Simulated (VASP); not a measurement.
# HfTe2WS2 (an interface model) in VASP: single point with PBEsol+D4

Aim: the single point of HfTe2WS2 (an interface model) with PBEsol+D4.

Everything below comes from runs of VASP 6.6.1. Logs are shortened: lines on timing, memory, paths and dates and some standing lists are left out, and cuts for length are marked.

## Step 1: The cell of the first run

The cell holds layers of an interface, 6 atoms: a = 3.525 Å, b = 3.525 Å, c = 24.720 Å, α = 90.00°, β = 90.00°, γ = 120.00°.

## Step 2: Single point, PBEsol+D4

The input, INCAR:

```
SYSTEM = HfTe2WS2
ALGO = Normal
DIPOL = 0.5 0.5 0.508
EDIFF = 1E-6
ENCUT = 400
GGA = PS
GGA_COMPAT = .FALSE.
IDIPOL = 3
ISIF = 2
ISMEAR = 0
IVDW = 13
LASPH = .TRUE.
LCHARG = .FALSE.
LDIPOL = .TRUE.
LREAL = .FALSE.
LWAVE = .FALSE.
NBANDS = 33
NELM = 120
NELMDL = -8
PREC = Accurate
SIGMA = 0.04
```

The input, KPOINTS:

```
k-points
0
G
  12 12 1
  0 0 0
```

The input, POSCAR:

```
HfTe2WS2
1.0
    3.5248774977      0.0000000000      0.0000000000
   -1.7624387488      3.0526334582      0.0000000000
    0.0000000000      0.0000000000     24.7200000000
Te W S Hf
2 1 2 1
Direct
    0.6666666667      0.3333333333      0.2961065526
    0.6666666667      0.3333333333      0.4413554267
    0.3333333333      0.6666666667      0.3687387600
    0.6666666667      0.3333333333      0.5869032017
    0.0000000000      0.0000000000      0.7063579935
    0.3333333333      0.6666666667      0.6466545703
```

Potentials or basis: VASP PAW PBE potentials, release 64 (Te, W_sv, S, Hf_pv).

On the command line:

```bash
cat potpaw_PBE.64/Te/POTCAR potpaw_PBE.64/W_sv/POTCAR potpaw_PBE.64/S/POTCAR potpaw_PBE.64/Hf_pv/POTCAR > POTCAR
mpirun -np 1 vasp_std > vasp.out
```

OUTCAR:

```text
SYSTEM = HfTe2WS2
   EDIFF = 1E-6
   ENCUT = 400
   GGA = PS
   ISIF = 2
   ISMEAR = 0
   IVDW = 13
   LASPH = .TRUE.
   LREAL = .FALSE.
   NELM = 120
   NELMDL = -8
   PREC = Accurate

 ion  position               nearest neighbor table
   1  0.667  0.333  0.296-   3 2.71   3 2.71   3 2.71   2 3.59
   2  0.667  0.333  0.441-   3 2.71   3 2.71   3 2.71   1 3.59
   3  0.333  0.667  0.369-   2 2.71   2 2.71   2 2.71   1 2.71   1 2.71   1 2.71
   4  0.667  0.333  0.587-   6 2.51   6 2.51   6 2.51
   5  0.000  0.000  0.706-   6 2.51   6 2.51   6 2.51
   6  0.333  0.667  0.647-   5 2.51   5 2.51   5 2.51   4 2.51   4 2.51   4 2.51

  LATTYP: Found a hexagonal cell.
 ALAT       =     3.5248774977
 C/A-ratio  =     7.0130096765

  Lattice vectors:

 A1 = (   3.5248774977,   0.0000000000,   0.0000000000)
 A2 = (  -1.7624387488,   3.0526334582,   0.0000000000)
 A3 = (   0.0000000000,   0.0000000000,  24.7200000000)

Analysis of symmetry for initial positions (statically):
=====================================================================
 Subroutine PRICEL returns:
 Original cell was already a primitive cell.

 Routine SETGRP: Setting up the symmetry group for a
 hexagonal supercell.

 Subroutine GETGRP returns: Found  6 space group operations
 (whereof  6 operations were pure point group operations)
 out of a pool of 24 trial point group operations.

The static configuration has the point symmetry C_3v.

Analysis of symmetry for dynamics (positions and initial velocities):
=====================================================================
 Subroutine PRICEL returns:
 Original cell was already a primitive cell.

 Routine SETGRP: Setting up the symmetry group for a
 hexagonal supercell.

 Subroutine GETGRP returns: Found  6 space group operations
 (whereof  6 operations were pure point group operations)
 out of a pool of 24 trial point group operations.

The dynamic configuration has the point symmetry C_3v.

 Subroutine INISYM returns: Found  6 space group operations
 (whereof  6 operations are pure point group operations),
 and found     1 'primitive' translations

----------------------------------------------------------------------------------------

                                     Primitive cell

  volume of cell :     265.9911

  direct lattice vectors                    reciprocal lattice vectors
     3.524877498  0.000000000  0.000000000     0.283697802  0.163793003  0.000000000
    -1.762438749  3.052633458  0.000000000     0.000000000  0.327586005  0.000000000
     0.000000000  0.000000000 24.720000000     0.000000000  0.000000000  0.040453074

  length of vectors
     3.524877498  3.524877498 24.720000000     0.327586005  0.327586005  0.040453074

  position of ions in fractional coordinates (direct lattice)
     0.666666667  0.333333333  0.296106553
     0.666666667  0.333333333  0.441355427
     0.333333333  0.666666667  0.368738760
     0.666666667  0.333333333  0.586903202
     0.000000000  0.000000000  0.706357993
     0.333333333  0.666666667  0.646654570

  ion indices of the primitive-cell ions
   primitive index   ion index
                 1           1
                 2           2
                 3           3
                 4           4
                 5           5
                 6           6

----------------------------------------------------------------------------------------

 KPOINTS: k-points

Automatic generation of k-mesh.
 Grid dimensions read from file:
 generate k-points for:   12   12    1

 Generating k-lattice:

  Cartesian coordinates                     Fractional coordinates (reciprocal lattice)
     0.023641484  0.013649417  0.000000000     0.083333333  0.000000000  0.000000000
     0.000000000  0.027298834  0.000000000     0.000000000  0.083333333  0.000000000
     0.000000000  0.000000000  0.040453074     0.000000000  0.000000000  1.000000000

  Length of vectors
     0.027298834  0.027298834  0.040453074

  Shift w.r.t. Gamma in fractional coordinates (k-lattice)
     0.000000000  0.000000000  0.000000000

 Subroutine IBZKPT returns following result:
 ===========================================

 Found     19 irreducible k-points:

 Following reciprocal coordinates:
            Coordinates               Weight
  0.000000  0.000000  0.000000      1.000000
  0.083333  0.000000  0.000000      6.000000
  0.166667  0.000000  0.000000      6.000000
  0.250000  0.000000  0.000000      6.000000
  0.333333  0.000000  0.000000      6.000000
  0.416667  0.000000  0.000000      6.000000
[... 11 lines left out ...]
  0.333333  0.250000  0.000000     12.000000
  0.333333  0.333333  0.000000      2.000000
   k-points           NKPTS =     19   k-points in BZ     NKDIM =     19   number of bands    NBANDS=     33
   number of dos      NEDOS =    301   number of ions     NIONS =      6
   total plane-waves  NPLWV =  93312
   dimension x,y,z NGX =    24 NGY =   24 NGZ =  162
   dimension x,y,z NGXF=    48 NGYF=   48 NGZF=  324
   ions per type =               2   1   2   1
   NGX,Y,Z   is equivalent  to a cutoff of  11.32, 11.32, 10.89 a.u.
   NGXF,Y,Z  is equivalent  to a cutoff of  22.64, 22.64, 21.79 a.u.
 SYSTEM =  HfTe2WS2
   PREC   = accura    normal or accurate (medium, high low for compatibility)
   ISTART =      0    job   : 0-new  1-cont  2-samecut
   ICHARG =      2    charge: 1-file 2-atom 10-const
   ISPIN  =      1    spin polarized calculation?
   LNONCOLLINEAR =      F non collinear calculations
   LSORBIT =      F    spin-orbit coupling
   LASPH  =      T    aspherical Exc in radial PAW
   ENCUT  =  400.0 eV  29.40 Ry    5.42 a.u.   5.75  5.75 40.31*2*pi/ulx,y,z
   NELM   =    120;   NELMIN=  2; NELMDL= -8     # of ELM steps
   EDIFF  = 0.1E-05   stopping-criterion for ELM
   LREAL  =      F    real-space projection
   EDIFFG = 0.1E-04   stopping-criterion for IOM
   NSW    =      0    number of steps for IOM
   IBRION =     -1    ionic relax: 0-MD 1-quasi-New 2-CG
   NFREE  =      0    steps in history (QN), initial steepest desc. (CG)
   ISIF   =      2    stress and relaxation
   ISYM   =      2    0-nonsym 1-usesym 2-fastsym
   POTIM  = 0.5000    time-step for ionic-motion
   TEBEG  =    0.0;   TEEND  =   0.0 temperature during run
   PSTRESS=    0.0 pullay stress
   NELECT =      48.0000    total number of electrons
   NUPDOWN=      -1.0000    fix difference up-down
   EMIN   =  10.00;   EMAX   =-10.00  energy-range for DOS
   EFERMI =   0.00;   METHOD = LEGACY
   ISMEAR =     0;   SIGMA  =   0.04  broadening in eV -4-tet -1-fermi 0-gaus
   EFERMI_NEDOS =   21; number of points for ismear=-14 and -15
   IALGO  =     38    algorithm
   IMIX   =      4    mixing-type and parameters
     AMIX     =   0.40;   BMIX     =  1.00
     AMIX_MAG =   1.60;   BMIX_MAG =  1.00
  volume/ion in A,a.u.               =      44.33       299.17
  Fermi-wavevector in a.u.,A,eV,Ry     =   0.925123  1.748229 11.644584  0.855853
  Thomas-Fermi vector in A             =   2.050943
   LORBIT       =      0    0 simple, 1 ext, 2 COOP (PROOUT), +10 PAW based schemes
   GGA     = PS    functional components
   LHFCALC =     F    Hartree Fock is set to
   AEXX    =    0.0000 exact exchange contribution
   IVDW    =    13    specifies the selected vdW correction
   LEPSILON=     F    determine dielectric tensor
   LRPA    =     F    only Hartree local field effects (RPA)
 non-spin polarized calculation
 Gauss-broadening in eV      SIGMA  =   0.04
  energy-cutoff  :      400.00
  volume of cell :      265.99
 maximum number of plane-waves:      4856
 NGX is ok and might be reduce to    24
   NGX = 11   NGY = 11   NGZ = 81

 dipolmoment           0.000000      0.000000     -0.004321 electrons x Angstroem

 number of electron      47.9999996 magnetization

 dipolmoment           0.000000      0.000000      0.032364 electrons x Angstroem

 Free energy of the ion-electron system (eV)
  ---------------------------------------------------
  ext. energy  EPLUGINS =         0.00000000
  ---------------------------------------------------
  free energy    TOTEN  =       -45.04232886 eV

  energy without entropy =      -45.04185722  energy(sigma->0) =      -45.04209304

 E-fermi :   0.8606     XC(G=0):  -5.8826

 val. band max:        0.8360914612   @ k =   0.3333   0.3333   0.0000
 cond. band min:       0.8930030794   @ k =   0.5000   0.0000   0.0000
 fundamental gap:      0.0569116182
 Fermi energy:         0.8605614769

 k-point     1 :       0.0000    0.0000    0.0000
  band No.  band energies     occupation
      1     -73.0062      2.00000
      2     -37.2336      2.00000
      3     -37.1818      2.00000
      4     -37.1818      2.00000
      5     -30.5240      2.00000
      6     -30.3892      2.00000
[... 25 lines left out ...]
     32       5.0637      0.00000
     33       5.5816      0.00000

 k-point     2 :       0.0833    0.0000    0.0000
  band No.  band energies     occupation
      1     -73.0060      2.00000
      2     -37.2321      2.00000
      3     -37.1892      2.00000
      4     -37.1836      2.00000
      5     -30.5204      2.00000
      6     -30.4076      2.00000
[... 25 lines left out ...]
     32       5.2232      0.00000
     33       5.2697      0.00000
[... 574 lines left out ...]
     32       5.2911      0.00000
     33       5.4909      0.00000

 k-point    19 :       0.3333    0.3333    0.0000
  band No.  band energies     occupation
      1     -73.0021      2.00000
      2     -37.2644      2.00000
      3     -37.2513      2.00000
      4     -37.2080      2.00000
      5     -30.5744      2.00000
      6     -30.5743      2.00000
[... 25 lines left out ...]
     32       5.5177      0.00000
     33       5.5718      0.00000

------------------------ aborting loop because EDIFF is reached ----------------------------------------

 vacuum level on the upper side and lower side of the slab       (xc-potential included)        -0.053        -0.589

  DFT-D4 for vdW energy calculation

  Edisp (eV):   -1.17216

  FORCE on cell =-STRESS in cart. coord.  units (eV):
  Direction    XX          YY          ZZ          XY          YZ          ZX
  --------------------------------------------------------------------------------------
  -------------------------------------------------------------------------------------
  Total      -0.37586    -0.37586    -0.04953    -0.00000     0.00000    -0.00000
  in kB      -2.26395    -2.26395    -0.29832    -0.00000     0.00000    -0.00000
  external pressure =       -1.61 kB  Pullay stress =        0.00 kB

 VOLUME and BASIS-vectors are now :
 -----------------------------------------------------------------------------
  energy-cutoff  :      400.00
  volume of cell :      265.99
      direct lattice vectors                 reciprocal lattice vectors
     3.524877498  0.000000000  0.000000000     0.283697802  0.163793003  0.000000000
    -1.762438749  3.052633458  0.000000000     0.000000000  0.327586005  0.000000000
     0.000000000  0.000000000 24.720000000     0.000000000  0.000000000  0.040453074

 POSITION                                       TOTAL-FORCE (eV/Angst)
 -----------------------------------------------------------------------------------
      1.76244      1.01754      7.31975         0.000000      0.000000     -0.034455
      1.76244      1.01754     10.91031         0.000000      0.000000      0.035709
     -0.00000      2.03509      9.11522         0.000000      0.000000     -0.004574
      1.76244      1.01754     14.50825        -0.000000      0.000000      0.049804
      0.00000      0.00000     17.46117        -0.000000     -0.000000     -0.052095
     -0.00000      2.03509     15.98530         0.000000      0.000000      0.005610
 -----------------------------------------------------------------------------------
    total drift:                                0.000000     -0.000000     -0.000016

  FREE ENERGIE OF THE ION-ELECTRON SYSTEM (eV)
  ---------------------------------------------------
  free  energy   TOTEN  =       -46.2144929211 eV

  energy  without entropy=      -46.2140212754  energy(sigma->0) =      -46.21425710

 vacuum level on the upper side and lower side of the slab         5.887         5.342
```

It took 4.5 min on 1 thread of Intel Xeon 8481C, shared host; peak memory 0.37 GiB.

Results:

| Item | Value |
| --- | --- |
| Free energy | -46.2145 eV |
| Largest force | 0.052 eV/Å |
| Band gap on the k mesh | 0.06 eV (least direct gap 0.55 eV) |
| Dispersion energy per atom | -0.195 eV |

Forces in eV/Å, atoms in the order of the input:
```
Te   0.000  0.000 -0.034
Te   0.000  0.000  0.036
W    0.000  0.000 -0.005
S    0.000  0.000  0.050
S    0.000  0.000 -0.052
Hf   0.000  0.000  0.006
```

Levels at points of the mesh, in eV from the valence-band top:
```csv
k point,band 22,band 23,band 24,band 25,band 26,band 27
"(0.00, 0.00, 0.00)",-0.83,-0.83,-0.42,1.14,1.14,1.74
"(0.50, 0.00, 0.00)",-1.65,-0.96,-0.49,0.06,1.79,2.11
```

Caveat: the PAW data sets were made with another functional, which shifts forces and pressure a little; spin-orbit coupling is left out, which moves the levels of the heavy elements.
